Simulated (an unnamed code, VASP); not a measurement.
## YbI3 in VASP and in the unnamed code

File INCAR:

```
ALGO     = Normal         # electronic algorithm
EDIFF    = 1E-6           # SCF threshold, eV
ENCUT    = 520            # plane-wave cutoff, eV
GGA      = PE             # functional
ISIF     = 2              # what is computed and relaxed
ISMEAR   = 0              # smearing method
ISPIN    = 2              # spin polarisation
LASPH    = True           # aspherical terms in the spheres
LCHARG   = False          # write CHGCAR
LMAXMIX  = 6              # l up to which the mixer works
LORBIT   = 11             # projections on sites
LREAL    = False          # projectors in reciprocal space
LWAVE    = False          # write WAVECAR
MAGMOM   = 0.05 0 0 0     # initial moments
NBANDS   = 34             # bands
NELM     = 150            # most SCF steps
PREC     = Accurate       # precision mode
SIGMA    = 0.05           # smearing width, eV
```

File KPOINTS:

```
k-points
0
Gamma
  8 8 8
```

Contents of POSCAR:

```
YbI3
1.0
    0.0000000000      4.0254604727      4.0254604727
    4.0254604727      0.0000000000      4.0254604727
    4.0254604727      4.0254604727      0.0000000000
Yb I
1 3
Direct
    0.0000000000      0.0000000000      0.0000000000
    0.5000000000      0.5000000000      0.5000000000
    0.2500000000      0.2500000000      0.2500000000
    0.7500000000      0.7500000000      0.7500000000
```

Input for the unnamed code:

```yaml
crystal:
  lattice:
    - [0.0, 4.0254604727, 4.0254604727]
    - [4.0254604727, 0.0, 4.0254604727]
    - [4.0254604727, 4.0254604727, 0.0]
  atoms:
    - { symbol: Yb, position: [0.0, 0.0, 0.0], spin: 0.05 }
    - { symbol: I, position: [0.5, 0.5, 0.5] }
    - { symbol: I, position: [0.25, 0.25, 0.25] }
    - { symbol: I, position: [0.75, 0.75, 0.75] }
basis:
  ecutwfc: 420
  ecutrho_ratio: 4
kpoints:
  mp_grid: { grid: [8, 8, 8] }
hamiltonian:
  xc: pbe
scf:
  occupations: { method: gaussian, width: 0.05 }
output:
  forces: true
  stress: true
  eigenvalues: true
  populations: true
magnetization:
  spin_polarized: true
```

Alike in both runs: task single point; functional PBE; k mesh 8 × 8 × 8; occupations gaussian, width 0.05 eV; collinear spin.

```csv
,VASP,unnamed code
version,VASP 6.6.1,unnamed code
potentials or method,"VASP PAW PBE potentials, release 64 (Yb, I)","scalar-relativistic, plane waves, PAW"
plane-wave cutoff (eV),520,420
valence electrons in the cell,45,75
```

|  | VASP | unnamed code | unnamed code less VASP |
| --- | --- | --- | --- |
| gap on the k mesh at the Fermi level (eV) | none | none | - |
| pressure (GPa) | 1.2 | 1.7 | +0.54 |
| net moment per atom (μB) | 0.01 | 0.00 | -0.010 |

A gap of «none» marks a metal or a gap that the smearing closes. VASP's potentials hold 45 valence electrons a cell and the unnamed code's 75, so a difference there can come from the potentials and not from the codes. The unnamed code's warnings: given moment on shells, seeded moment not kept.

Spin-orbit coupling is off throughout.

How long it took:

- unnamed code: 20 s of wall time on 2 threads of an Arm Neoverse V2, started by `dft run input.yaml --threads 2 --pin off --max-ram 2662MiB --backend cpu --events-out ev --progress --plain --runs-dir out`.

Each time is that of a single run on a host shared with other jobs, which can slow it. A time includes anything else that the run computed. The unnamed code was a development build. These times show the scale of the cost.
